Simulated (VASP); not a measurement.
# Ga4As3P (Pmm2) in VASP: notebook

The runs below take Ga4As3P through relaxation of cell and atoms, with PBE, r2SCAN.

Everything below comes from runs of VASP 6.6.1. Logs are shortened: lines on timing, memory, paths and dates and some standing lists are left out, and cuts for length are marked.

## Step 1: The cell of the first run

Symmetry: Pmm2, No. 25, orthorhombic system. The conventional cell has a = 3.832 Å, b = 7.664 Å, c = 5.419 Å, α = 90.00°, β = 90.00°, γ = 90.00°. Within 3.1 Å of P (site symmetry mm2) lie 4 Ga at 2.35 Å. Ga (site symmetry mm2) has 2 As at 2.35 Å and 2 P at 2.35 Å within 3.1 Å. Within 3.1 Å of Ga (site symmetry m) lie 3 As at 2.35 Å and 1 P at 2.35 Å. Ga (site symmetry mm2) has 4 As at 2.35 Å within 3.1 Å. Within 3.1 Å of As (site symmetry m) lie 4 Ga at 2.35 Å. As (site symmetry mm2) has 4 Ga at 2.35 Å within 3.1 Å.

## Step 2: Relaxation of cell and atoms, PBE

INCAR reads:

```
SYSTEM = Ga4As3P
PREC     = Accurate       ! precision mode
ENCUT    = 600            ! plane-wave cutoff, eV
EDIFF    = 1E-6           ! SCF threshold, eV
ISMEAR   = -1             ! smearing method
SIGMA    = 0.02           ! smearing width, eV
LREAL    = .False.        ! projectors in reciprocal space
LASPH    = .True.         ! aspherical terms in the spheres
NELM     = 60             ! most SCF steps
ALGO     = Normal         ! electronic algorithm
ISIF     = 3              ! what is computed and relaxed
LWAVE    = .False.        ! write WAVECAR
LCHARG   = .False.        ! write CHGCAR
GGA      = PE             ! functional
IBRION   = 2              ! ionic algorithm
NSW      = 80             ! ionic steps
EDIFFG   = -0.005         ! ionic threshold
KPAR     = 4
```

KPOINTS reads:

```
regular mesh
0
Gamma
  6 4 4
  0 0 0
```

POSCAR reads:

```
Ga4As3P
1.0
    3.8317776295      0.0000000000      0.0000000000
    0.0000000000      7.6635552589      0.0000000000
    0.0000000000      0.0000000000      5.4189518916
P Ga As
1 4 3
Direct
    0.0000000000      0.0000000000      0.0000000000
    0.5000000000      0.0000000000      0.7500000000
    0.0000000000      0.7500000000      0.2500000000
    0.5000000000      0.5000000000      0.7500000000
    0.0000000000      0.2500000000      0.2500000000
    0.5000000000      0.7500000000      0.5000000000
    0.0000000000      0.5000000000      0.0000000000
    0.5000000000      0.2500000000      0.5000000000
```

Potentials or basis: VASP PAW PBE potentials, release 64 (P, Ga_d, As).

On the command line:

```sh
$ cat potpaw_PBE.64/P/POTCAR potpaw_PBE.64/Ga_d/POTCAR potpaw_PBE.64/As/POTCAR > POTCAR
$ mpirun -np 4 vasp_std > vasp.out
```

OUTCAR:

```text
SYSTEM = Ga4As3P
   PREC = Accurate
   ENCUT = 600
   EDIFF = 1E-6
   ISMEAR = -1
   LREAL = .False.
   LASPH = .True.
   NELM = 60
   ISIF = 3
   GGA = PE
   IBRION = 2
   NSW = 80
   EDIFFG = -0.005

 ion  position               nearest neighbor table
   1  0.000  0.000  0.000-   3 2.35   5 2.35   2 2.35   2 2.35
   2  0.500  0.000  0.750-   6 2.35   8 2.35   1 2.35   1 2.35
   3  0.000  0.750  0.250-   1 2.35   7 2.35   6 2.35   6 2.35
   4  0.500  0.500  0.750-   6 2.35   8 2.35   7 2.35   7 2.35
   5  0.000  0.250  0.250-   1 2.35   7 2.35   8 2.35   8 2.35
   6  0.500  0.750  0.500-   2 2.35   4 2.35   3 2.35   3 2.35
   7  0.000  0.500  0.000-   3 2.35   5 2.35   4 2.35   4 2.35
   8  0.500  0.250  0.500-   2 2.35   4 2.35   5 2.35   5 2.35

  LATTYP: Found a simple orthorhombic cell.
 ALAT       =     3.8317776295
 B/A-ratio  =     1.4142135624
 C/A-ratio  =     2.0000000000

  Lattice vectors:

 A1 = (  -3.8317776295,   0.0000000000,   0.0000000000)
 A2 = (   0.0000000000,   0.0000000000,   5.4189518916)
 A3 = (   0.0000000000,   7.6635552589,   0.0000000000)

Analysis of symmetry for initial positions (statically):
=====================================================================
 Subroutine PRICEL returns:
 Original cell was already a primitive cell.

 Routine SETGRP: Setting up the symmetry group for a
 simple orthorhombic supercell.

 Subroutine GETGRP returns: Found  4 space group operations
 (whereof  4 operations were pure point group operations)
 out of a pool of  8 trial point group operations.

The static configuration has the point symmetry C_2v.

Analysis of symmetry for dynamics (positions and initial velocities):
=====================================================================
 Subroutine PRICEL returns:
 Original cell was already a primitive cell.

 Routine SETGRP: Setting up the symmetry group for a
 simple orthorhombic supercell.

 Subroutine GETGRP returns: Found  4 space group operations
 (whereof  4 operations were pure point group operations)
 out of a pool of  8 trial point group operations.

The dynamic configuration has the point symmetry C_2v.

 Subroutine INISYM returns: Found  4 space group operations
 (whereof  4 operations are pure point group operations),
 and found     1 'primitive' translations

----------------------------------------------------------------------------------------

                                     Primitive cell

  volume of cell :     159.1277

  direct lattice vectors                    reciprocal lattice vectors
     3.831777629  0.000000000  0.000000000     0.260975478  0.000000000  0.000000000
     0.000000000  7.663555259  0.000000000     0.000000000  0.130487739  0.000000000
     0.000000000  0.000000000  5.418951892     0.000000000  0.000000000  0.184537531

  length of vectors
     3.831777629  7.663555259  5.418951892     0.260975478  0.130487739  0.184537531

  position of ions in fractional coordinates (direct lattice)
     0.000000000  0.000000000  0.000000000
     0.500000000  0.000000000  0.750000000
     0.000000000  0.750000000  0.250000000
     0.500000000  0.500000000  0.750000000
     0.000000000  0.250000000  0.250000000
     0.500000000  0.750000000  0.500000000
     0.000000000  0.500000000  0.000000000
     0.500000000  0.250000000  0.500000000

  ion indices of the primitive-cell ions
   primitive index   ion index
                 1           1
                 2           2
                 3           3
                 4           4
                 5           5
                 6           6
                 7           7
                 8           8

----------------------------------------------------------------------------------------

 KPOINTS: regular mesh

Automatic generation of k-mesh.
 Grid dimensions read from file:
 generate k-points for:    6    4    4

 Generating k-lattice:

  Cartesian coordinates                     Fractional coordinates (reciprocal lattice)
     0.043495913  0.000000000  0.000000000     0.166666667  0.000000000  0.000000000
     0.000000000  0.032621935  0.000000000     0.000000000  0.250000000  0.000000000
     0.000000000  0.000000000  0.046134383     0.000000000  0.000000000  0.250000000

  Length of vectors
     0.043495913  0.032621935  0.046134383

  Shift w.r.t. Gamma in fractional coordinates (k-lattice)
     0.000000000  0.000000000  0.000000000

 Subroutine IBZKPT returns following result:
 ===========================================

 Found     36 irreducible k-points:

 Following reciprocal coordinates:
            Coordinates               Weight
  0.000000  0.000000  0.000000      1.000000
  0.166667  0.000000  0.000000      2.000000
  0.333333  0.000000  0.000000      2.000000
  0.500000  0.000000  0.000000      1.000000
  0.000000  0.250000  0.000000      2.000000
  0.166667  0.250000  0.000000      4.000000
[... 16 lines left out ...]
  0.333333  0.500000  0.250000      4.000000
[... 12 lines left out ...]
   ISTART =      0    job   : 0-new  1-cont  2-samecut
   ICHARG =      2    charge: 1-file 2-atom 10-const
   ISPIN  =      1    spin polarized calculation?
   LNONCOLLINEAR =      F non collinear calculations
   LSORBIT =      F    spin-orbit coupling
   LASPH  =      T    aspherical Exc in radial PAW
   ENCUT  =  600.0 eV  44.10 Ry    6.64 a.u.   7.65 15.31 10.82*2*pi/ulx,y,z
   NELM   =     60;   NELMIN=  2; NELMDL= -5     # of ELM steps
   EDIFF  = 0.1E-05   stopping-criterion for ELM
   LREAL  =      F    real-space projection
   EDIFFG = -.5E-02   stopping-criterion for IOM
   NSW    =     80    number of steps for IOM
   IBRION =      2    ionic relax: 0-MD 1-quasi-New 2-CG
   NFREE  =      1    steps in history (QN), initial steepest desc. (CG)
   ISIF   =      3    stress and relaxation
   ISYM   =      2    0-nonsym 1-usesym 2-fastsym
   POTIM  = 0.5000    time-step for ionic-motion
   TEBEG  =    0.0;   TEEND  =   0.0 temperature during run
   PSTRESS=    0.0 pullay stress
   NELECT =      72.0000    total number of electrons
   NUPDOWN=      -1.0000    fix difference up-down
   EMIN   =  10.00;   EMAX   =-10.00  energy-range for DOS
   EFERMI =   0.00;   METHOD = LEGACY
   ISMEAR =    -1;   SIGMA  =   0.02  broadening in eV -4-tet -1-fermi 0-gaus
   EFERMI_NEDOS =   21; number of points for ismear=-14 and -15
   IALGO  =     38    algorithm
   IMIX   =      4    mixing-type and parameters
     AMIX     =   0.40;   BMIX     =  1.00
     AMIX_MAG =   1.60;   BMIX_MAG =  1.00
  volume/ion in A,a.u.               =      19.89       134.23
  Fermi-wavevector in a.u.,A,eV,Ry     =   1.256812  2.375031 21.491447  1.579577
  Thomas-Fermi vector in A             =   2.390502
   LORBIT       =      0    0 simple, 1 ext, 2 COOP (PROOUT), +10 PAW based schemes
   GGA     = PE    functional components
   LHFCALC =     F    Hartree Fock is set to
   AEXX    =    0.0000 exact exchange contribution
   IVDW    =     0    specifies the selected vdW correction
   LEPSILON=     F    determine dielectric tensor
   LRPA    =     F    only Hartree local field effects (RPA)
 conjugate gradient relaxation of ions
 non-spin polarized calculation
  energy-cutoff  :      600.00
  volume of cell :      159.13
 maximum number of plane-waves:      5366
 NGX is ok and might be reduce to    32
   NGX = 15   NGY = 31   NGZ = 21

--------------------------------------- Ionic step        1  -------------------------------------------

 number of electron      72.0000065 magnetization

 Free energy of the ion-electron system (eV)
  ---------------------------------------------------
  ext. energy  EPLUGINS =         0.00000000
  ---------------------------------------------------
  free energy    TOTEN  =       -32.91699188 eV

  energy without entropy =      -32.91699188  energy(sigma->0) =      -32.91699188

 E-fermi :   5.5997     XC(G=0): -10.1079

 val. band max:        5.1262600136   @ k =   0.0000   0.0000   0.0000
 cond. band min:       6.4174787911   @ k =   0.5000   0.0000   0.0000
 fundamental gap:      1.2912187775
 Fermi energy:         5.5996703729

 k-point     1 :       0.0000    0.0000    0.0000
  band No.  band energies     occupation
      1     -10.0345      2.00000
      2      -9.9896      2.00000
      3      -9.9275      2.00000
      4      -9.8739      2.00000
      5      -9.8641      2.00000
      6      -9.8500      2.00000
[... 1214 lines left out ...]
  FREE ENERGIE OF THE ION-ELECTRON SYSTEM (eV)
  ---------------------------------------------------
  free  energy   TOTEN  =       -33.8650224649 eV

  energy  without entropy=      -33.8650222930  energy(sigma->0) =      -33.86502238

[... ionic steps 4 to 24 ...]

--------------------------------------- Ionic step       25  -------------------------------------------

 number of electron      72.0000030 magnetization

------------------------ aborting loop because EDIFF is reached ----------------------------------------

  FORCE on cell =-STRESS in cart. coord.  units (eV):
  Direction    XX          YY          ZZ          XY          YZ          ZX
  --------------------------------------------------------------------------------------
  -------------------------------------------------------------------------------------
  Total       -0.0551420     -0.0491821     -0.0508662      0.0000000      0.0000000      0.0000000
  in kB       -0.4802022     -0.4283000     -0.4429661      0.0000000      0.0000000      0.0000000
  external PRESSURE =      -0.4504894 kB  Pullay stress =       0.0000000 kB
[... 69 lines left out ...]
  energy  without entropy=      -33.8896757095  energy(sigma->0) =      -33.88967579

--------------------------------------- Ionic step       27  -------------------------------------------

 number of electron      72.0000030 magnetization

 Free energy of the ion-electron system (eV)
  ---------------------------------------------------
  ext. energy  EPLUGINS =         0.00000000
  ---------------------------------------------------
  free energy    TOTEN  =       -33.88967603 eV

  energy without entropy =      -33.88967588  energy(sigma->0) =      -33.88967595

 E-fermi :   3.9486     XC(G=0):  -9.4483

 val. band max:        3.7165705055   @ k =   0.0000   0.0000   0.0000
 cond. band min:       4.1715056007   @ k =   0.0000   0.0000   0.0000
 fundamental gap:      0.4549350952
 Fermi energy:         3.9485998316

 k-point     1 :       0.0000    0.0000    0.0000
  band No.  band energies     occupation
      1     -11.1019      2.00000
      2     -11.0738      2.00000
      3     -11.0525      2.00000
      4     -11.0187      2.00000
      5     -11.0036      2.00000
      6     -10.9996      2.00000
[... 1130 lines left out ...]
  FREE ENERGIE OF THE ION-ELECTRON SYSTEM (eV)
  ---------------------------------------------------
  free  energy   TOTEN  =       -33.8896760306 eV

  energy  without entropy=      -33.8896758775  energy(sigma->0) =      -33.88967595

 reached required accuracy - stopping structural energy minimisation
```

Run time: 16 min. Hardware: 4 MPI ranks of Intel Xeon Platinum 8259CL at 2.50GHz (Skylake/Cascade Lake), shared host; peak memory 0.5 GiB.

What came out:

```
Free energy                           : -33.8897 eV
Relaxed volume                        : 22.99 Å³/atom
Relaxed cell                          : a = 4.025 Å, b = 8.046 Å, c = 5.680 Å, α = 90.00°, β = 90.00°, γ = 90.00°
Space group after relaxing (to 0.1 Å) : Pmm2 (No. 25)
Energy gained by relaxing             : 121.6 meV/atom
Ionic steps                           : 27
Pressure after relaxing               : 0.0 GPa
Band gap on the k mesh                : 0.45 eV
```

Forces on the atoms (eV/Å):
```
P    0.000  0.000  0.002
Ga   0.000  0.000  0.001
Ga   0.000 -0.003  0.000
Ga   0.000  0.000  0.000
Ga   0.000  0.003  0.000
As   0.000 -0.002  0.000
As   0.000  0.000 -0.002
As   0.000  0.002  0.000
```

Step by step:
```tsv
step	energy change (eV)	largest force (eV/Å)	pressure (GPa)	volume (Å³)
1	0.0000	0.9325	13.24	159.13
2	-0.7232	0.1704	-4.29	200.05
3	-0.9480	0.3314	-0.13	184.52
4	-0.9477	0.3203	-0.48	185.05
5	-0.9616	0.1813	-0.27	184.77
6	-0.9691	0.1246	-0.15	184.35
7	-0.9718	0.0614	0.12	183.63
8	-0.9719	0.0502	0.19	183.41
9	-0.9725	0.0345	-0.02	184.09
10	-0.9725	0.0315	0.02	183.98
11	-0.9725	0.0315	-0.04	184.02
12	-0.9725	0.0318	-0.01	183.99
13	-0.9726	0.0113	-0.04	184.01
14	-0.9726	0.0097	-0.03	184.02
15	-0.9726	0.0175	-0.06	184.04
16	-0.9726	0.0089	-0.02	184.02
17	-0.9726	0.0125	-0.03	184.03
18	-0.9726	0.0095	-0.04	184.03
19	-0.9726	0.0103	0.09	183.82
20	-0.9727	0.0126	0.00	183.89
21	-0.9727	0.0106	0.05	183.88
22	-0.9727	0.0122	0.03	183.89
23	-0.9727	0.0055	-0.01	183.88
24	-0.9727	0.0052	0.02	183.88
25	-0.9727	0.0026	-0.05	183.98
26	-0.9727	0.0071	0.01	183.95
27	-0.9727	0.0026	-0.03	183.96
```

Final structure:
```cif
data_structure
_symmetry_space_group_name_H-M 'P 1'
_symmetry_Int_Tables_number 1
_cell_length_a 4.0249
_cell_length_b 8.0461
_cell_length_c 5.6804
_cell_angle_alpha 90.000
_cell_angle_beta 90.000
_cell_angle_gamma 90.000
_cell_volume 183.96
loop_
_atom_site_label
_atom_site_type_symbol
_atom_site_fract_x
_atom_site_fract_y
_atom_site_fract_z
_atom_site_occupancy
P1 P 0.00000 0.00000 0.99980 1
Ga1 Ga 0.50000 0.00000 0.76321 1
Ga2 Ga 0.00000 0.75751 0.24542 1
Ga3 Ga 0.50000 0.50000 0.74591 1
Ga4 Ga 0.00000 0.24249 0.24542 1
As1 As 0.50000 0.75406 0.49996 1
As2 As 0.00000 0.50000 0.00030 1
As3 As 0.50000 0.24594 0.49996 1
```

Levels at points of the mesh, in eV from the valence-band top:
| k point | band 32 | band 33 | band 34 | band 35 | band 36 | band 37 | band 38 | band 39 | band 40 | band 41 |
| --- | --- | --- | --- | --- | --- | --- | --- | --- | --- | --- |
| (0.00, 0.00, 0.00) | -1.32 | -1.05 | -0.04 | -0.03 | 0.00 | 0.45 | 1.53 | 1.63 | 2.60 | 2.81 |
| (0.50, 0.00, 0.00) | -2.58 | -2.54 | -2.49 | -1.30 | -1.04 | 1.43 | 1.67 | 1.69 | 1.69 | 2.60 |
| (0.00, 0.50, 0.00) | -2.02 | -1.35 | -1.24 | -0.42 | -0.14 | 1.75 | 2.15 | 2.24 | 2.24 | 3.98 |
| (0.50, 0.50, 0.00) | -2.80 | -2.49 | -2.36 | -2.34 | -2.23 | 2.55 | 2.60 | 2.71 | 2.71 | 3.11 |
| (0.00, 0.00, 0.50) | -1.49 | -1.12 | -1.11 | -1.06 | -0.96 | 0.97 | 0.99 | 1.93 | 2.11 | 3.15 |
| (0.50, 0.00, 0.50) | -3.18 | -1.25 | -1.11 | -1.09 | -0.96 | 0.99 | 1.01 | 4.37 | 4.38 | 4.46 |
| (0.00, 0.50, 0.50) | -1.69 | -1.54 | -1.27 | -1.24 | -1.22 | 2.01 | 2.24 | 2.26 | 2.27 | 4.05 |
| (0.50, 0.50, 0.50) | -3.00 | -1.95 | -1.88 | -1.81 | -1.75 | 2.86 | 2.87 | 3.06 | 3.07 | 4.10 |

Caveat: the volume moved by over 15 % at a fixed basis, so the end points are rough; semilocal functionals underestimate gaps, and a narrow one can read as zero.

## Step 3: Relaxation of cell and atoms, r2SCAN

This run uses another cell than the first one, of 22.95 Å³/atom.

POSCAR reads:

```
Ga4As3P
1.0
    4.0218347799      0.0000000000      0.0000000000
    0.0000000000      8.0402074467      0.0000000000
    0.0000000000      0.0000000000      5.6765831005
P Ga As
1 4 3
Direct
    0.0000000000      0.0000000000     -0.0001010274
    0.5000000000      0.0000000000      0.7630251160
    0.0000000000      0.7572492904      0.2455226569
    0.5000000000      0.5000000000      0.7459070118
    0.0000000000      0.2427507096      0.2455226569
    0.5000000000      0.7539632490      0.4999669796
    0.0000000000      0.5000000000      0.0001896264
    0.5000000000      0.2460367510      0.4999669796
```

INCAR.step1 reads:

```
PREC = Accurate
ENCUT = 600
ISMEAR = -1
SIGMA = 0.02
LREAL = False
LASPH = True
NELM = 80
GGA = PE
ALGO = Normal
EDIFF = 1E-4
LWAVE = True
LCHARG = False
KPAR = 4
```

INCAR.step2 reads:

```
PREC = Accurate
ENCUT = 600
EDIFF = 1E-6
ISMEAR = -1
SIGMA = 0.02
LREAL = False
LASPH = True
NELM = 80
ALGO = Normal
ISIF = 3
LWAVE = False
LCHARG = False
METAGGA = R2SCAN
LMIXTAU = True
IBRION = 2
NSW = 80
EDIFFG = -0.005
ISTART = 1
KPAR = 4
```

KPOINTS reads:

```
Automatic mesh
0
Gamma
  6 4 4
```

Potentials or basis: VASP PAW PBE potentials, release 64 (P, Ga_d, As).

On the command line:

```sh
$ cat potpaw_PBE.64/P/POTCAR potpaw_PBE.64/Ga_d/POTCAR potpaw_PBE.64/As/POTCAR > POTCAR
$ cp INCAR.step1 INCAR
$ mpirun -np 4 vasp_std > vasp.out
$ cp INCAR.step2 INCAR
$ mpirun -np 4 vasp_std > vasp.out
```

Run time: 21 min. Hardware: 4 MPI ranks of Intel Xeon Platinum 8259CL at 2.50GHz (Skylake/Cascade Lake), shared host; peak memory 0.56 GiB.

It converged, with:

| Item | Value |
| --- | --- |
| Free energy | -102.5870 eV |
| Relaxed volume | 22.08 Å³/atom |
| Relaxed cell | a = 3.970 Å, b = 7.936 Å, c = 5.608 Å, α = 90.00°, β = 90.00°, γ = 90.00° |
| Space group after relaxing (to 0.1 Å) | Pmm2 (No. 25) |
| Energy gained by relaxing | 7.5 meV/atom |
| Ionic steps | 9 |
| Pressure after relaxing | 0.0 GPa |
| Largest force after relaxing | 0.004 eV/Å |
| Band gap on the k mesh | 1.24 eV |

Forces on the atoms (eV/Å):
```
P    0.000  0.000  0.001
Ga   0.000  0.000  0.000
Ga   0.000  0.000  0.000
Ga   0.000  0.000  0.002
Ga   0.000  0.000  0.000
As   0.000 -0.004 -0.001
As   0.000  0.000 -0.001
As   0.000  0.004 -0.001
```

The path:
```tsv
step	energy change (eV)	largest force (eV/Å)	pressure (GPa)	volume (Å³)
1	0.0000	0.0508	-2.66	183.56
2	-0.0472	0.0266	1.37	173.64
3	-0.0599	0.0259	0.01	176.64
4	-0.0599	0.0269	-0.05	176.78
5	-0.0600	0.0106	-0.02	176.77
6	-0.0600	0.0070	-0.02	176.77
7	-0.0600	0.0117	-0.02	176.77
8	-0.0600	0.0095	-0.02	176.77
9	-0.0600	0.0045	0.02	176.68
```

Final structure:
```yaml
crystal:
  lattice:
    - [3.96957, 0.00000, 0.00000]
    - [0.00000, 7.93640, 0.00000]
    - [0.00000, 0.00000, 5.60808]
  atoms:
    - { symbol: P, position: [0.00000, 0.00000, 0.99989] }
    - { symbol: Ga, position: [0.50000, 0.00000, 0.76245] }
    - { symbol: Ga, position: [0.00000, 0.75686, 0.24573] }
    - { symbol: Ga, position: [0.50000, 0.50000, 0.74600] }
    - { symbol: Ga, position: [0.00000, 0.24314, 0.24573] }
    - { symbol: As, position: [0.50000, 0.75383, 0.49999] }
    - { symbol: As, position: [0.00000, 0.50000, 0.00021] }
    - { symbol: As, position: [0.50000, 0.24617, 0.49999] }
```

Levels at points of the mesh, in eV from the valence-band top:
```tsv
k point	band 32	band 33	band 34	band 35	band 36	band 37	band 38	band 39	band 40	band 41
(0.00, 0.00, 0.00)	-1.43	-1.15	-0.04	-0.03	0.00	1.24	1.76	1.91	3.05	3.28
(0.50, 0.00, 0.00)	-2.81	-2.78	-2.74	-1.41	-1.15	1.64	1.88	1.96	1.96	3.04
(0.00, 0.50, 0.00)	-2.22	-1.46	-1.36	-0.45	-0.16	2.07	2.45	2.79	2.84	4.39
(0.50, 0.50, 0.00)	-3.06	-2.70	-2.57	-2.55	-2.44	2.83	2.92	3.02	3.02	3.52
(0.00, 0.00, 0.50)	-1.64	-1.23	-1.21	-1.17	-1.06	1.44	1.47	2.22	2.37	3.64
(0.50, 0.00, 0.50)	-3.46	-1.35	-1.21	-1.19	-1.06	1.47	1.48	4.80	4.83	4.90
(0.00, 0.50, 0.50)	-1.79	-1.64	-1.40	-1.36	-1.35	2.45	2.72	2.73	2.74	4.45
(0.50, 0.50, 0.50)	-3.22	-2.12	-2.06	-1.98	-1.92	3.35	3.37	3.54	3.55	4.45
```

Caveat: the PAW data sets were made with another functional, which shifts forces and pressure a little.
